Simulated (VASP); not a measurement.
A run of VASP 6.6.1 is set up as follows.

Contents of INCAR:

```
ALGO     = Normal         # electronic algorithm
EDIFF    = 1E-6           # SCF threshold, eV
ENCUT    = 520            # plane-wave cutoff, eV
GGA      = PS             # functional
ISIF     = 2              # what is computed and relaxed
ISMEAR   = -1             # smearing method
LASPH    = True           # aspherical terms in the spheres
LCHARG   = False          # write CHGCAR
LDAU     = True           # DFT+U
LDAUJ    = 0 0 0        
LDAUL    = 3 -1 -1        # shell
LDAUPRINT= 1            
LDAUTYPE = 2            
LDAUU    = 5 0 0          # U, eV
LMAXMIX  = 6              # l up to which the mixer works
LREAL    = Auto         
LWAVE    = False          # write WAVECAR
NBANDS   = 230            # bands
NELM     = 150            # most SCF steps
PREC     = Accurate       # precision mode
SIGMA    = 0.01           # smearing width, eV
```

The input KPOINTS:

```
k-points
0
Gamma
  1 1 1
```

File POSCAR:

```
ThGeO4
1.0
    0.0000000000      7.2375366200      6.5304472100
    7.2375366200      0.0000000000      6.5304472100
    7.2375366200      7.2375366200      0.0000000000
Th Ge O
8 8 32
Direct
   -0.0003568525      0.0000785296      0.5000742855
    0.2498106136      0.2498183159      0.7503248449
    0.4996565472      0.5001534458     -0.0000883583
    0.7496883371      0.7499377570      0.2502588553
    0.1248528759      0.6249305668      0.3751192853
    0.3746174746      0.8751047707      0.6249725956
    0.6248590133      0.1250351610      0.8751193728
    0.8745590748      0.3751035687      0.1250226652
    0.1245959761      0.6250097531      0.8750849744
    0.3748485602      0.8749601809      0.1252390755
    0.6246233400      0.1251824113      0.3750041686
    0.8749905094      0.3749297027      0.6250382370
   -0.0000982275     -0.0001925137      0.0001614511
    0.2496676853      0.2501331369      0.2498115897
    0.4995817006      0.4999745897      0.5001916424
    0.7496994682      0.7501359108      0.7499268138
    0.0018216140      0.8197851511      0.1800342244
    0.2517787381      0.0700984645      0.4296954922
    0.5017679218      0.3199271938      0.6800358040
    0.7518824297      0.5699028226      0.9295925226
    0.1266456668      0.4449496999      0.8732605499
    0.3770954591      0.6948217436      0.1233921112
    0.6267000475      0.9451479439      0.3731201087
    0.8769892332      0.1948849863      0.6232553221
    0.1947505373      0.8769207277      0.3050311860
    0.4446585479      0.1271385803      0.5548958095
    0.6950837803      0.3769222025      0.8049706292
    0.9446192406      0.6269638479      0.0550012465
    0.0697633434      0.2519043550      0.2479603813
    0.3194362230      0.5020250472      0.4985882840
    0.5696170924      0.7522971433      0.7481125550
    0.8199853590      0.0018217226      0.9981358665
    0.2478441577      0.4300962606      0.2516357463
    0.4978134681      0.6798416604      0.5021330973
    0.7480512044      0.9298005226      0.7521428285
    0.9981377864      0.1796489829      0.0021532986
    0.1228089507      0.8048505506      0.6950035694
    0.3730846826      0.0547062795      0.9450875497
    0.6228030822      0.3049482995      0.1948807715
    0.8729607510      0.5547644658      0.4450466147
    0.0550162677      0.3730443808      0.6267873808
    0.3046662157      0.6230750526      0.8768471427
    0.5545300874      0.8734769434      0.1272950261
    0.8044218913      0.1235148811      0.3770097916
    0.1798660173      0.9978270460      0.8202341905
    0.4295501015      0.2483173891      0.0697675336
    0.6792241865      0.4983266303      0.3199748800
    0.9295095971      0.7483935433      0.5697925080
```

Potentials or basis: VASP PAW PBE potentials, release 64 (Th, Ge_d, O).

Launch:

```bash
$ cat potpaw_PBE.64/Th/POTCAR potpaw_PBE.64/Ge_d/POTCAR potpaw_PBE.64/O/POTCAR > POTCAR
$ mpirun -np 1 vasp_gam > vasp.out
```

Q: Estimate the band gap on the k mesh.

A: 4.04 eV.

Q: Estimate the pressure.

A: 4.0 GPa.

Q: Estimate the largest force.

A: 0.109 eV/Å.

Forces on the atoms (eV/Å):
```
Th  -0.012 -0.005  0.008
Th  -0.006 -0.008  0.004
Th  -0.004  0.001  0.008
Th  -0.007 -0.002  0.009
Th  -0.007 -0.003  0.002
Th  -0.003  0.001  0.007
Th  -0.009  0.003  0.000
Th  -0.004 -0.001  0.002
Ge  -0.004  0.004  0.008
Ge  -0.001 -0.002  0.003
Ge   0.000  0.001 -0.002
Ge   0.001  0.004 -0.003
Ge  -0.001  0.000 -0.003
Ge  -0.003  0.006  0.000
Ge   0.002  0.004  0.004
Ge  -0.004  0.006  0.002
O    0.002 -0.072  0.077
O    0.003 -0.069  0.075
O   -0.001 -0.072  0.080
O    0.005 -0.066  0.077
O    0.074 -0.002  0.077
O    0.068 -0.001  0.072
O    0.067  0.001  0.072
O    0.071 -0.005  0.074
O   -0.068 -0.001  0.075
O   -0.069 -0.004  0.073
O   -0.066 -0.003  0.068
O   -0.067 -0.002  0.075
O    0.005  0.069  0.075
O   -0.002  0.074  0.079
O    0.000  0.063  0.067
O    0.003  0.071  0.073
O   -0.060  0.003 -0.080
O   -0.066  0.003 -0.071
O   -0.066 -0.003 -0.079
O   -0.062 -0.004 -0.079
O    0.003  0.069 -0.075
O    0.000  0.074 -0.076
O    0.000  0.069 -0.078
O    0.001  0.071 -0.077
O    0.003 -0.068 -0.085
O    0.004 -0.073 -0.076
O   -0.004 -0.071 -0.080
O   -0.001 -0.063 -0.082
O    0.074 -0.003 -0.075
O    0.075  0.002 -0.076
O    0.062  0.005 -0.067
O    0.073 -0.001 -0.081
```

Caveat: the k points lie up to 0.78 Å⁻¹ apart; the PAW data sets were made with another functional, which shifts forces and pressure a little; spin-orbit coupling is left out, which moves the levels of the heavy elements.

The PBEsol+U single point behind this (48 atoms in its input) took 12 min of wall time on one MPI rank of AMD EPYC 7571. The host was shared with other jobs, which can slow a run.
